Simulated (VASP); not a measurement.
# Zr in VASP: single point with PBEsol+D4

Aim: the single point of Zr with PBEsol+D4.

Everything below comes from runs of VASP 6.6.1. Logs are shortened: lines on timing, memory, paths and dates and some standing lists are left out, and cuts for length are marked.

## (1) The cell of the first run

The cell holds a slab with vacuum, 3 atoms: a = 3.178 Å, b = 3.178 Å, c = 25.351 Å, α = 90.00°, β = 90.00°, γ = 120.00°.

## (2) Single point, PBEsol+D4

INCAR

```
SYSTEM = Zr
ALGO = Normal
DIPOL = 0.5 0.5 0.373
EDIFF = 1E-6
ENCUT = 400
GGA = PS
GGA_COMPAT = .FALSE.
IDIPOL = 3
ISIF = 2
ISMEAR = 1
IVDW = 13
LASPH = .TRUE.
LCHARG = .FALSE.
LDIPOL = .TRUE.
LREAL = .FALSE.
LWAVE = .FALSE.
NBANDS = 25
NELM = 120
NELMDL = -8
PREC = Accurate
SIGMA = 0.1
```

KPOINTS

```
k-points
0
G
  12 12 1
  0 0 0
```

POSCAR

```
Zr
1.0
    1.5891555734      2.7524981942      0.0000000000
   -3.1783111468      0.0000000000      0.0000000000
    0.0000000000      0.0000000000     25.3512758847
Zr
3
Direct
    0.3333333333      0.6666666667      0.2761202249
    0.6666666667      0.3333333333      0.3708431178
    0.3333333333      0.6666666667      0.4709059391
```

Potentials or basis: VASP PAW PBE potentials, release 64 (Zr_sv).

Command:

```sh
$ cat potpaw_PBE.64/Zr_sv/POTCAR > POTCAR
$ mpirun -np 1 vasp_std > vasp.out
```

OUTCAR:

```text
SYSTEM = Zr
   EDIFF = 1E-6
   ENCUT = 400
   GGA = PS
   ISIF = 2
   ISMEAR = 1
   IVDW = 13
   LASPH = .TRUE.
   LREAL = .FALSE.
   NELM = 120
   NELMDL = -8
   PREC = Accurate

 ion  position               nearest neighbor table
   1  0.333  0.667  0.276-   2 3.02   2 3.02   2 3.02
   2  0.667  0.333  0.371-   1 3.02   1 3.02   1 3.02   3 3.13   3 3.13   3 3.13
   3  0.333  0.667  0.471-   2 3.13   2 3.13   2 3.13

  LATTYP: Found a hexagonal cell.
 ALAT       =     3.1783111467
 C/A-ratio  =     7.9763354543

  Lattice vectors:

 A1 = (   1.5891555734,   2.7524981942,   0.0000000000)
 A2 = (  -3.1783111468,   0.0000000000,   0.0000000000)
 A3 = (   0.0000000000,   0.0000000000,  25.3512758847)

Analysis of symmetry for initial positions (statically):
=====================================================================
 Subroutine PRICEL returns:
 Original cell was already a primitive cell.

 Routine SETGRP: Setting up the symmetry group for a
 hexagonal supercell.

 Subroutine GETGRP returns: Found  6 space group operations
 (whereof  6 operations were pure point group operations)
 out of a pool of 24 trial point group operations.

The static configuration has the point symmetry C_3v.

Analysis of symmetry for dynamics (positions and initial velocities):
=====================================================================
 Subroutine PRICEL returns:
 Original cell was already a primitive cell.

 Routine SETGRP: Setting up the symmetry group for a
 hexagonal supercell.

 Subroutine GETGRP returns: Found  6 space group operations
 (whereof  6 operations were pure point group operations)
 out of a pool of 24 trial point group operations.

The dynamic configuration has the point symmetry C_3v.

 Subroutine INISYM returns: Found  6 space group operations
 (whereof  6 operations are pure point group operations),
 and found     1 'primitive' translations

----------------------------------------------------------------------------------------

                                     Primitive cell

  volume of cell :     221.7805

  direct lattice vectors                    reciprocal lattice vectors
     1.589155573  2.752498194  0.000000000     0.000000000  0.363306324  0.000000000
    -3.178311147  0.000000000  0.000000000    -0.314632506  0.181653162  0.000000000
     0.000000000  0.000000000 25.351275885     0.000000000  0.000000000  0.039445746

  length of vectors
     3.178311147  3.178311147 25.351275885     0.363306324  0.363306324  0.039445746

  position of ions in fractional coordinates (direct lattice)
     0.333333333  0.666666667  0.276120225
     0.666666667  0.333333333  0.370843118
     0.333333333  0.666666667  0.470905939

  ion indices of the primitive-cell ions
   primitive index   ion index
                 1           1
                 2           2
                 3           3

----------------------------------------------------------------------------------------

 KPOINTS: k-points

Automatic generation of k-mesh.
 Grid dimensions read from file:
 generate k-points for:   12   12    1

 Generating k-lattice:

  Cartesian coordinates                     Fractional coordinates (reciprocal lattice)
     0.000000000  0.030275527  0.000000000     0.083333333  0.000000000  0.000000000
    -0.026219375  0.015137763  0.000000000     0.000000000  0.083333333  0.000000000
     0.000000000  0.000000000  0.039445746     0.000000000  0.000000000  1.000000000

  Length of vectors
     0.030275527  0.030275527  0.039445746

  Shift w.r.t. Gamma in fractional coordinates (k-lattice)
     0.000000000  0.000000000  0.000000000

 Subroutine IBZKPT returns following result:
 ===========================================

 Found     19 irreducible k-points:

 Following reciprocal coordinates:
            Coordinates               Weight
  0.000000  0.000000  0.000000      1.000000
  0.083333  0.000000  0.000000      6.000000
  0.166667  0.000000  0.000000      6.000000
  0.250000  0.000000  0.000000      6.000000
  0.333333  0.000000  0.000000      6.000000
  0.416667  0.000000  0.000000      6.000000
[... 11 lines left out ...]
  0.333333  0.250000  0.000000     12.000000
  0.333333  0.333333  0.000000      2.000000
   k-points           NKPTS =     19   k-points in BZ     NKDIM =     19   number of bands    NBANDS=     25
   number of dos      NEDOS =    301   number of ions     NIONS =      3
   total plane-waves  NPLWV =  96768
   dimension x,y,z NGX =    24 NGY =   24 NGZ =  168
   dimension x,y,z NGXF=    48 NGYF=   48 NGZF=  336
   ions per type =               3
   NGX,Y,Z   is equivalent  to a cutoff of  12.55, 12.55, 11.02 a.u.
   NGXF,Y,Z  is equivalent  to a cutoff of  25.11, 25.11, 22.03 a.u.
 SYSTEM =  Zr
   PREC   = accura    normal or accurate (medium, high low for compatibility)
   ISTART =      0    job   : 0-new  1-cont  2-samecut
   ICHARG =      2    charge: 1-file 2-atom 10-const
   ISPIN  =      1    spin polarized calculation?
   LNONCOLLINEAR =      F non collinear calculations
   LSORBIT =      F    spin-orbit coupling
   LASPH  =      T    aspherical Exc in radial PAW
   ENCUT  =  400.0 eV  29.40 Ry    5.42 a.u.   5.18  5.18 41.34*2*pi/ulx,y,z
   NELM   =    120;   NELMIN=  2; NELMDL= -8     # of ELM steps
   EDIFF  = 0.1E-05   stopping-criterion for ELM
   LREAL  =      F    real-space projection
   EDIFFG = 0.1E-04   stopping-criterion for IOM
   NSW    =      0    number of steps for IOM
   IBRION =     -1    ionic relax: 0-MD 1-quasi-New 2-CG
   NFREE  =      0    steps in history (QN), initial steepest desc. (CG)
   ISIF   =      2    stress and relaxation
   ISYM   =      2    0-nonsym 1-usesym 2-fastsym
   POTIM  = 0.5000    time-step for ionic-motion
   TEBEG  =    0.0;   TEEND  =   0.0 temperature during run
   PSTRESS=    0.0 pullay stress
   NELECT =      36.0000    total number of electrons
   NUPDOWN=      -1.0000    fix difference up-down
   EMIN   =  10.00;   EMAX   =-10.00  energy-range for DOS
   EFERMI =   0.00;   METHOD = LEGACY
   ISMEAR =     1;   SIGMA  =   0.10  broadening in eV -4-tet -1-fermi 0-gaus
   EFERMI_NEDOS =   21; number of points for ismear=-14 and -15
   IALGO  =     38    algorithm
   IMIX   =      4    mixing-type and parameters
     AMIX     =   0.40;   BMIX     =  1.00
     AMIX_MAG =   1.60;   BMIX_MAG =  1.00
  volume/ion in A,a.u.               =      73.93       498.88
  Fermi-wavevector in a.u.,A,eV,Ry     =   0.893034  1.687589 10.850774  0.797509
  Thomas-Fermi vector in A             =   2.015059
   LORBIT       =      0    0 simple, 1 ext, 2 COOP (PROOUT), +10 PAW based schemes
   GGA     = PS    functional components
   LHFCALC =     F    Hartree Fock is set to
   AEXX    =    0.0000 exact exchange contribution
   IVDW    =    13    specifies the selected vdW correction
   LEPSILON=     F    determine dielectric tensor
   LRPA    =     F    only Hartree local field effects (RPA)
 non-spin polarized calculation
 Methfessel and Paxton  Order N= 1 SIGMA  =   0.10
  energy-cutoff  :      400.00
  volume of cell :      221.78
 maximum number of plane-waves:      4053
 NGX is ok and might be reduce to    24

 dipolmoment           0.000000      0.000000      0.007422 electrons x Angstroem

 number of electron      36.0000000 magnetization

 dipolmoment           0.000000      0.000000     -0.006613 electrons x Angstroem

 Free energy of the ion-electron system (eV)
  ---------------------------------------------------
  ext. energy  EPLUGINS =         0.00000000
  ---------------------------------------------------
  free energy    TOTEN  =       -25.31758214 eV

  energy without entropy =      -25.31649110  energy(sigma->0) =      -25.31721846

 E-fermi :  -0.1283     XC(G=0):  -4.2268

 val. band max:       -0.1284007895   @ k =   0.4167   0.0833   0.0000
 cond. band min:      -0.1245037983   @ k =   0.0833   0.0000   0.0000
 fundamental gap:      0.0038969912
 Fermi energy:        -0.1282533355

 k-point     1 :       0.0000    0.0000    0.0000
  band No.  band energies     occupation
      1     -48.8202      2.00000
      2     -48.7826      2.00000
      3     -48.3121      2.00000
      4     -27.2252      2.00000
      5     -26.9442      2.00000
      6     -26.4250      2.00000
[... 17 lines left out ...]
     24       1.3331     -0.00000
     25       1.3331     -0.00000

 k-point     2 :       0.0833    0.0000    0.0000
  band No.  band energies     occupation
      1     -48.8130      2.00000
      2     -48.7753      2.00000
      3     -48.3059      2.00000
      4     -27.2073      2.00000
      5     -26.9419      2.00000
      6     -26.4832      2.00000
[... 17 lines left out ...]
     24       1.3855     -0.00000
     25       1.4971     -0.00000

 k-point     3 :       0.1667    0.0000    0.0000
  band No.  band energies     occupation
      1     -48.7933      2.00000
      2     -48.7550      2.00000
      3     -48.2890      2.00000
      4     -27.1589      2.00000
      5     -26.9401      2.00000
      6     -26.6397      2.00000
[... 17 lines left out ...]
     24       1.4984     -0.00000
     25       1.9683      0.00000

 k-point     4 :       0.2500    0.0000    0.0000
  band No.  band energies     occupation
      1     -48.7664      2.00000
      2     -48.7271      2.00000
      3     -48.2659      2.00000
      4     -27.1023      2.00000
      5     -26.9550      2.00000
      6     -26.8310      2.00000
[... 17 lines left out ...]
     24       2.1112      0.00000
     25       2.4929      0.00000
[... 337 lines left out ...]
 k-point    17 :       0.2500    0.2500    0.0000
  band No.  band energies     occupation
      1     -48.7123      2.00000
      2     -48.6704      2.00000
      3     -48.2194      2.00000
      4     -27.1376      2.00000
      5     -27.0689      2.00000
      6     -27.0086      2.00000
[... 17 lines left out ...]
     24       2.9214      0.00000
     25       3.0738      0.00000

 k-point    18 :       0.3333    0.2500    0.0000
  band No.  band energies     occupation
      1     -48.7023      2.00000
      2     -48.6599      2.00000
      3     -48.2108      2.00000
      4     -27.1374      2.00000
      5     -27.0869      2.00000
      6     -27.0025      2.00000
[... 17 lines left out ...]
     24       3.3637      0.00000
     25       3.4948      0.00000

 k-point    19 :       0.3333    0.3333    0.0000
  band No.  band energies     occupation
      1     -48.6987      2.00000
      2     -48.6560      2.00000
      3     -48.2076      2.00000
      4     -27.0752      2.00000
      5     -27.0153      2.00000
      6     -26.9931      2.00000
[... 17 lines left out ...]
     24       3.4728      0.00000
     25       3.6820      0.00000

------------------------ aborting loop because EDIFF is reached ----------------------------------------

 vacuum level on the upper side and lower side of the slab       (xc-potential included)        -0.158         0.011

  DFT-D4 for vdW energy calculation

  Edisp (eV):   -0.23751

  FORCE on cell =-STRESS in cart. coord.  units (eV):
  Direction    XX          YY          ZZ          XY          YZ          ZX
  --------------------------------------------------------------------------------------
  -------------------------------------------------------------------------------------
  Total      -1.94854    -1.94854    -0.14817    -0.00000    -0.00000     0.00000
  in kB     -14.07660   -14.07660    -1.07043    -0.00000    -0.00000     0.00000
  external pressure =       -9.74 kB  Pullay stress =        0.00 kB

 VOLUME and BASIS-vectors are now :
 -----------------------------------------------------------------------------
  energy-cutoff  :      400.00
  volume of cell :      221.78
      direct lattice vectors                 reciprocal lattice vectors
     1.589155573  2.752498194  0.000000000     0.000000000  0.363306324  0.000000000
    -3.178311147  0.000000000  0.000000000    -0.314632506  0.181653162  0.000000000
     0.000000000  0.000000000 25.351275885     0.000000000  0.000000000  0.039445746

 POSITION                                       TOTAL-FORCE (eV/Angst)
 -----------------------------------------------------------------------------------
     -1.58916      0.91750      7.00000        -0.000000      0.000000     -0.204534
      0.00000      1.83500      9.40135        -0.000000     -0.000000      0.408234
     -1.58916      0.91750     11.93807         0.000000     -0.000000     -0.203700
 -----------------------------------------------------------------------------------
    total drift:                                0.000000      0.000000      0.000060

  FREE ENERGIE OF THE ION-ELECTRON SYSTEM (eV)
  ---------------------------------------------------
  free  energy   TOTEN  =       -25.5550914838 eV

  energy  without entropy=      -25.5540004447  energy(sigma->0) =      -25.55472780

 vacuum level on the upper side and lower side of the slab         3.992         4.131
```

Run time: 2.6 min. Hardware: 1 thread of Intel Xeon 8481C, shared host; peak memory 0.31 GiB.

What came out:

| Quantity | Value |
| --- | --- |
| Free energy | -25.5551 eV |
| Largest force | 0.408 eV/Å |
| Band gap on the k mesh | zero (bands 18 and 19 overlap by 1.19 eV) |
| Dispersion energy per atom | -0.079 eV |

Forces in eV/Å, atoms in the order of the input:
```
Zr   0.000  0.000 -0.205
Zr   0.000  0.000  0.408
Zr   0.000  0.000 -0.204
```

Levels at points of the mesh, in eV from the Fermi level:
| k point | band 15 | band 16 | band 17 | band 18 | band 19 | band 20 | band 21 | band 22 |
| --- | --- | --- | --- | --- | --- | --- | --- | --- |
| (0.00, 0.00, 0.00) | -3.06 | -0.05 | 0.07 | 0.91 | 0.91 | 0.97 | 0.99 | 0.99 |
| (0.50, 0.00, 0.00) | -2.37 | -1.43 | -0.93 | 0.04 | 1.10 | 1.23 | 1.62 | 2.09 |

Caveat: the PAW data sets were made with another functional, which shifts forces and pressure a little.
